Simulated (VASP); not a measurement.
Input of a VASP 6.6.1 run:

The input INCAR:

```
SYSTEM = W3C
PREC = Accurate
ENCUT = 520
EDIFF = 1E-6
ISMEAR = 0
SIGMA = 0.1
LREAL = .False.
LASPH = .True.
NELM = 80
ALGO = Normal
ISIF = 2
LWAVE = .False.
LCHARG = .False.
LDIPOL = .True.
IDIPOL = 3
DIPOL = 0.5 0.5 0.349
GGA = PS
NBANDS = 31
```

Contents of KPOINTS:

```
regular mesh
0
Gamma
  10 10 1
  0 0 0
```

POSCAR

```
W3C
1.0
    2.7317561349      0.0000000000      0.0000000000
   -0.9105853783      2.5755243833      0.0000000000
    0.0000000000      0.0000000000     21.3158546942
W C
3 1
Direct
    0.5000000000      0.5000000000      0.1876537468
    0.0000000000      0.0000000000      0.2888907691
    0.5000000000      0.5000000000      0.3901253228
    0.8333333333      0.8333333333      0.5275816924
```

Potentials or basis: VASP PAW PBE potentials, release 64 (W_sv, C).

Command:

```console
$ cat potpaw_PBE.64/W_sv/POTCAR potpaw_PBE.64/C/POTCAR > POTCAR
$ mpirun -np 1 vasp_std > vasp.out
```

Question: Estimate the largest force.

Answer: 2.015 eV/Å.

Question: Predict the band gap on the k mesh.

Answer: Zero (bands 23 and 24 overlap by 1.25 eV).

Forces on the atoms (eV/Å):
```
W    0.009  0.013 -0.011
W   -0.033 -0.047 -0.323
W    0.013  0.019  2.015
C    0.010  0.015 -1.681
```

Caveat: the PAW data sets were made with another functional, which shifts forces and pressure a little; spin-orbit coupling is left out, which moves the levels of the heavy elements.

Timing: the PBEsol single point behind this (4 atoms in its input) took 7.4 min of wall time on one MPI rank of Intel Xeon 8259CL. The host was shared, so the time is rough.
